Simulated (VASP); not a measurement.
# Si13C3 (P1) in VASP: single point with PBEsol

Aim: the single point of Si13C3 with PBEsol.

Everything below comes from runs of VASP 6.6.1. Logs are shortened: lines on timing, memory, paths and dates and some standing lists are left out, and cuts for length are marked.

**1. The cell of the first run**

The typed cell holds 64 atoms: a = 10.054 Å, b = 10.054 Å, c = 10.054 Å, α = 90.00°, β = 90.00°, γ = 90.00°.

**2. Single point, PBEsol**

The input, INCAR:

```
ALGO = Normal ; EDIFF = 1E-6
ENCUT = 520 ; GGA = PS
ISIF = 2 ; ISMEAR = -1
ISYM = 0 ; LASPH = T
LCHARG = F ; LREAL = Auto
LWAVE = F ; NBANDS = 166
NELM = 80 ; PREC = Accurate
SIGMA = 0.05
```

The input, KPOINTS:

```
Automatic mesh
0
Gamma
  1 1 1
  0.25 0.25 0.25
```

The input, POSCAR:

```
Si13C3
1.0
   10.0539902839      0.0000000000      0.0000000000
    0.0000000000     10.0539902839      0.0000000000
    0.0000000000      0.0000000000     10.0539902839
Si C
52 12
Direct
    0.0054180000      0.0160660000      0.9931940000
    0.0183650000      0.9734790000      0.4868060000
    0.0012190000      0.4963690000      0.9947130000
    0.4928030000      0.0043520000      0.0142640000
    0.5057350000      0.0029350000      0.4940250000
    0.4833030000      0.4822470000      0.9814990000
    0.1560550000      0.1478290000      0.1088120000
    0.1156820000      0.1256490000      0.6237100000
    0.1338400000      0.6248210000      0.1281790000
    0.1157700000      0.6094240000      0.6428710000
    0.6345380000      0.1620740000      0.0982620000
    0.6378670000      0.1349180000      0.6295600000
    0.6061510000      0.6291920000      0.1347480000
    0.6055660000      0.5953610000      0.6149310000
    0.2526280000      0.2631750000      0.5087960000
    0.2694260000      0.7196670000      0.9739130000
    0.2332590000      0.7500060000      0.4838150000
    0.7723940000      0.2829350000      0.5191860000
    0.7517180000      0.7529140000      0.0039440000
    0.7448210000      0.7418060000      0.5041190000
    0.3800430000      0.4155930000      0.6326110000
    0.3860820000      0.8415670000      0.1416300000
    0.3717730000      0.8712220000      0.6285420000
    0.8462080000      0.3619820000      0.1018910000
    0.8866330000      0.8827370000      0.1390170000
    0.9011020000      0.8484320000      0.6385430000
    0.2366780000      0.9753690000      0.2555960000
    0.2456070000      0.0074470000      0.7608680000
    0.2680320000      0.4792390000      0.2329910000
    0.7364750000      0.0158650000      0.2423410000
    0.7609870000      0.9932470000      0.7534430000
    0.7478820000      0.5000500000      0.2610140000
    0.7536760000      0.4745540000      0.7466690000
    0.3686550000      0.1299620000      0.3614800000
    0.3646240000      0.1532800000      0.8973550000
    0.3950820000      0.6191050000      0.3684520000
    0.8750530000      0.1214410000      0.3850410000
    0.8513420000      0.1598050000      0.8845010000
    0.9006850000      0.6032010000      0.4090610000
    0.8845450000      0.6338000000      0.8557880000
    0.9979330000      0.2525640000      0.2422690000
    0.9903230000      0.2772860000      0.7394960000
    0.0214560000      0.7552610000      0.2783220000
    0.4783990000      0.2750270000      0.2190670000
    0.5177840000      0.2774710000      0.7697330000
    0.4773840000      0.7131750000      0.7622760000
    0.1052010000      0.3964610000      0.3974810000
    0.1622570000      0.3835470000      0.8728710000
    0.1117670000      0.8510310000      0.8585310000
    0.5953990000      0.3902120000      0.3955470000
    0.6097160000      0.8568830000      0.3508220000
    0.6096420000      0.8701950000      0.8713530000
    0.9919550000      0.4905170000      0.5385060000
    0.4849480000      0.5092080000      0.4985850000
    0.2662240000      0.2757130000      0.0059390000
    0.7272330000      0.2753820000      0.9770430000
    0.3610990000      0.3676860000      0.0938860000
    0.8940080000      0.3953340000      0.6232240000
    0.2648320000      0.5115580000      0.7602320000
    0.3625900000      0.5925850000      0.8597640000
    0.0059430000      0.7318860000      0.7466000000
    0.4997090000      0.7346700000      0.2533020000
    0.1307810000      0.8719410000      0.3756940000
    0.6421470000      0.3713140000      0.8846190000
```

Potentials or basis: VASP PAW PBE potentials, release 64 (Si, C).

Command:

```
> cat potpaw_PBE.64/Si/POTCAR potpaw_PBE.64/C/POTCAR > POTCAR
> mpirun -np 1 vasp_std > vasp.out
```

OUTCAR:

```text
EDIFF = 1E-6
   ENCUT = 520
   GGA = PS
   ISIF = 2
   ISMEAR = -1
   ISYM = 0
   LASPH = T
   LREAL = Auto
   NELM = 80
   PREC = Accurate

 ion  position               nearest neighbor table
   1  0.005  0.016  0.993-  25 2.32   7 2.32  38 2.38  49 2.39
   2  0.018  0.973  0.487-  63 1.89   8 2.28  26 2.30  37 2.31  43 3.03  17 3.12
   3  0.001  0.496  0.995-  40 2.29   9 2.29  48 2.33  24 2.33
   4  0.493  0.004  0.014-  11 2.29  52 2.29  35 2.30  22 2.34
   5  0.506  0.003  0.494-  34 2.30  51 2.31  12 2.32  23 2.32
   6  0.483  0.482  0.981-  57 2.03  60 2.05  64 2.18  13 2.47  45 2.98
   7  0.156  0.148  0.109-  55 1.99   1 2.32  41 2.33  27 2.42  35 2.99
   8  0.116  0.126  0.624-  28 2.24  15 2.27   2 2.28  42 2.30
   9  0.134  0.625  0.128-  29 2.25  16 2.27   3 2.29  43 2.30
  10  0.116  0.609  0.643-  61 1.96  53 2.02  59 2.15  17 2.44
  11  0.635  0.162  0.098-  56 1.91  44 2.29   4 2.29  30 2.30  24 2.93  38 3.06
  12  0.638  0.135  0.630-  31 2.26  18 2.30   5 2.32  45 2.34
  13  0.606  0.629  0.135-  62 1.92  32 2.31  19 2.33   6 2.47  22 3.08
  14  0.606  0.595  0.615-  54 1.89  46 2.29  20 2.32  33 2.33  21 2.91  50 3.02
  15  0.253  0.263  0.509-   8 2.27  47 2.29  34 2.31  21 2.35
  16  0.269  0.720  0.974-  60 1.96   9 2.27  49 2.37  22 2.39  46 2.98
  17  0.233  0.750  0.484-  63 1.94  23 2.35  36 2.39  10 2.44  43 2.97   2 3.12
  18  0.772  0.283  0.519-  58 1.97  12 2.30  37 2.35  50 2.42  33 3.00  42 3.12
  19  0.752  0.753  0.004-  52 2.28  25 2.32  13 2.33  40 2.33
  20  0.745  0.742  0.504-  39 2.30  14 2.32  26 2.33  51 2.36
  21  0.380  0.416  0.633-  54 1.95  59 1.98  15 2.35  45 2.40  14 2.91
  22  0.386  0.842  0.142-  62 1.93  27 2.32   4 2.34  16 2.39  13 3.08  51 3.08
  23  0.372  0.871  0.629-  28 2.29   5 2.32  46 2.34  17 2.35
  24  0.846  0.362  0.102-  56 1.94   3 2.33  32 2.34  41 2.35  11 2.93  38 2.99
  25  0.887  0.883  0.139-  30 2.27   1 2.32  19 2.32  43 2.33
  26  0.901  0.848  0.639-  61 1.91   2 2.30  31 2.33  20 2.33  49 3.06  40 3.07
  27  0.237  0.975  0.256-  63 1.92  34 2.30  22 2.32   7 2.42  43 3.10
  28  0.246  0.007  0.761-   8 2.24  49 2.29  23 2.29  35 2.34
  29  0.268  0.479  0.233-  57 2.02   9 2.25  36 2.34  47 2.47  44 2.95
  30  0.736  0.016  0.242-  37 2.26  25 2.27  11 2.30  51 2.32
  31  0.761  0.993  0.753-  12 2.26  52 2.29  38 2.32  26 2.33
  32  0.748  0.500  0.261-  13 2.31  50 2.32  24 2.34  39 2.38
  33  0.754  0.475  0.747-  58 2.04  64 2.06  14 2.33  40 2.34  18 3.00  42 3.10  45 3.10
  34  0.369  0.130  0.361-   5 2.30  27 2.30  15 2.31  44 2.32
  35  0.365  0.153  0.897-  55 1.92   4 2.30  28 2.34  45 2.36   7 2.99  48 3.09
  36  0.395  0.619  0.368-  54 1.94  62 1.95  29 2.34  17 2.39  50 3.07
  37  0.875  0.121  0.385-  30 2.26  41 2.31   2 2.31  18 2.35
  38  0.851  0.160  0.885-  56 1.94  31 2.32  42 2.34   1 2.38  24 2.99  11 3.06
  39  0.901  0.603  0.409-  53 1.95  20 2.30  43 2.35  32 2.38  47 2.93
  40  0.885  0.634  0.856-  61 1.92   3 2.29  19 2.33  33 2.34  26 3.07
  41  0.998  0.253  0.242-  37 2.31   7 2.33  24 2.35  47 2.39
  42  0.990  0.277  0.739-  58 1.93   8 2.30  38 2.34  48 2.43  33 3.10  18 3.12
[... 238 lines left out ...]
   ISMEAR =    -1;   SIGMA  =   0.05  broadening in eV -4-tet -1-fermi 0-gaus
   EFERMI_NEDOS =   21; number of points for ismear=-14 and -15
   IALGO  =     38    algorithm
   IMIX   =      4    mixing-type and parameters
     AMIX     =   0.40;   BMIX     =  1.00
     AMIX_MAG =   1.60;   BMIX_MAG =  1.00
  volume/ion in A,a.u.               =      15.88       107.16
  Fermi-wavevector in a.u.,A,eV,Ry     =   1.033911  1.953808 14.544238  1.068971
  Thomas-Fermi vector in A             =   2.168180
   LORBIT       =      0    0 simple, 1 ext, 2 COOP (PROOUT), +10 PAW based schemes
   GGA     = PS    functional components
   LHFCALC =     F    Hartree Fock is set to
   AEXX    =    0.0000 exact exchange contribution
   IVDW    =     0    specifies the selected vdW correction
   LEPSILON=     F    determine dielectric tensor
   LRPA    =     F    only Hartree local field effects (RPA)
 non-spin polarized calculation
  energy-cutoff  :      520.00
  volume of cell :     1016.28
 maximum number of plane-waves:     27358
 NGX is ok and might be reduce to    80

 number of electron     255.9999998 magnetization

 Free energy of the ion-electron system (eV)
  ---------------------------------------------------
  ext. energy  EPLUGINS =         0.00000000
  ---------------------------------------------------
  free energy    TOTEN  =      -402.46605373 eV

  energy without entropy =     -402.45124215  energy(sigma->0) =     -402.45864794

 E-fermi :   7.2440     XC(G=0): -10.2429

 val. band max:        7.0707568456   @ k =  -0.2500   0.2500   0.2500
 cond. band min:       7.4205064402   @ k =   0.2500   0.2500   0.2500
 fundamental gap:      0.3497495945
 Fermi energy:         7.2439907088

 k-point     1 :       0.2500    0.2500    0.2500
  band No.  band energies     occupation
      1      -7.9036      2.00000
      2      -7.5663      2.00000
      3      -7.3798      2.00000
      4      -7.1987      2.00000
      5      -6.7186      2.00000
      6      -6.4980      2.00000
[... 561 lines left out ...]
    139       8.7877      0.00000
    140       8.8371      0.00000
 [bands above 140 left out]

------------------------ aborting loop because EDIFF is reached ----------------------------------------

  FORCE on cell =-STRESS in cart. coord.  units (eV):
  Direction    XX          YY          ZZ          XY          YZ          ZX
  --------------------------------------------------------------------------------------
  -------------------------------------------------------------------------------------
  Total        1.4361798      0.3094809      0.4888176     -0.3548997      0.6172819     -0.6340505
  in kB        2.2641439      0.4878980      0.7706231     -0.5595010      0.9731476     -0.9995835
  external PRESSURE =       1.1742216 kB  Pullay stress =       0.0000000 kB

 VOLUME and BASIS-vectors are now :
 -----------------------------------------------------------------------------
  energy-cutoff  :      520.00
  volume of cell :     1016.28
      direct lattice vectors                 reciprocal lattice vectors
    10.053990284  0.000000000  0.000000000     0.099462996  0.000000000  0.000000000
     0.000000000 10.053990284  0.000000000     0.000000000  0.099462996  0.000000000
     0.000000000  0.000000000 10.053990284     0.000000000  0.000000000  0.099462996

 POSITION                                       TOTAL-FORCE (eV/Angst)
 -----------------------------------------------------------------------------------
      0.05447      0.16153      9.98556         0.009220      0.070937     -0.129787
      0.18464      9.78735      4.89434         0.036724      0.052305      0.029986
      0.01226      4.99049     10.00083        -0.018786      0.021876      0.116521
      4.95464      0.04375      0.14341         0.058371     -0.015053     -0.050174
      5.08465      0.02951      4.96692         0.013036      0.071547     -0.014277
      4.85912      4.84851      9.86798         0.038322      0.143477      0.179055
[... 56 lines left out ...]
      1.31487      8.76649      3.77722        -0.031200     -0.106749     -0.041512
      6.45614      3.73319      8.89395        -0.040787     -0.108969     -0.108188
 -----------------------------------------------------------------------------------
    total drift:                               -0.006320      0.000200      0.017750

  FREE ENERGIE OF THE ION-ELECTRON SYSTEM (eV)
  ---------------------------------------------------
  free  energy   TOTEN  =      -402.4660537266 eV

  energy  without entropy=     -402.4512421489  energy(sigma->0) =     -402.45864794
```

It took 19 min on 1 thread of AMD EPYC 7R13 (Zen 3), shared host; peak memory 1.1 GiB.

Results:

| Property | Result |
| --- | --- |
| Free energy | -402.4661 eV |
| Pressure | 0.1 GPa |
| Largest force | 0.271 eV/Å |
| Band gap on the k mesh | 0.35 eV (least direct gap 0.36 eV) |

Forces on the atoms (eV/Å):
```
Si   0.009  0.071 -0.130
Si   0.037  0.052  0.030
Si  -0.019  0.022  0.117
Si   0.058 -0.015 -0.050
Si   0.013  0.072 -0.014
Si   0.038  0.143  0.179
Si   0.004 -0.022 -0.137
Si   0.000 -0.030 -0.049
Si  -0.176 -0.037  0.002
Si  -0.028 -0.078  0.053
Si   0.022 -0.109  0.039
Si  -0.081 -0.048 -0.061
Si  -0.136 -0.075 -0.067
Si   0.008  0.094 -0.076
Si   0.010  0.110  0.051
Si   0.156  0.019  0.100
Si   0.076  0.160  0.120
Si   0.169  0.025 -0.118
Si   0.074 -0.033  0.013
Si   0.020 -0.040  0.071
Si  -0.202 -0.145 -0.108
Si   0.041 -0.069 -0.119
Si  -0.115  0.011 -0.099
Si  -0.051  0.102 -0.028
Si  -0.043 -0.018 -0.075
Si  -0.133 -0.012  0.005
Si   0.049  0.034  0.051
Si   0.026  0.091  0.051
Si   0.116 -0.057 -0.003
Si  -0.059  0.044  0.043
Si   0.037 -0.020  0.055
Si   0.104 -0.070  0.000
Si   0.031  0.096  0.063
Si   0.008 -0.089  0.100
Si  -0.172 -0.077 -0.064
Si   0.120 -0.108 -0.083
Si  -0.051  0.036  0.076
Si   0.008 -0.089  0.045
Si  -0.076 -0.023 -0.127
Si  -0.105 -0.042 -0.048
Si  -0.016  0.103  0.118
Si   0.172  0.025 -0.006
Si  -0.045  0.032 -0.032
Si   0.023  0.127  0.147
Si   0.101 -0.073 -0.005
Si   0.041  0.041  0.109
Si  -0.053 -0.085 -0.099
Si  -0.102 -0.063 -0.187
Si  -0.003 -0.084  0.000
Si  -0.090  0.044 -0.145
Si   0.007 -0.070 -0.005
Si  -0.008 -0.101  0.088
C    0.062  0.046  0.147
C    0.084  0.039  0.057
C    0.130 -0.053  0.127
C    0.088  0.173  0.098
C   -0.095  0.030 -0.011
C   -0.103 -0.088 -0.165
C    0.033 -0.036  0.058
C   -0.077  0.045 -0.079
C    0.120  0.140  0.055
C    0.016  0.145  0.074
C   -0.031 -0.107 -0.042
C   -0.041 -0.109 -0.108
```

Caveat: the PAW data sets were made with another functional, which shifts forces and pressure a little; a shifted mesh leaves out Γ, where band edges can lie. A k mesh can miss the band edges.
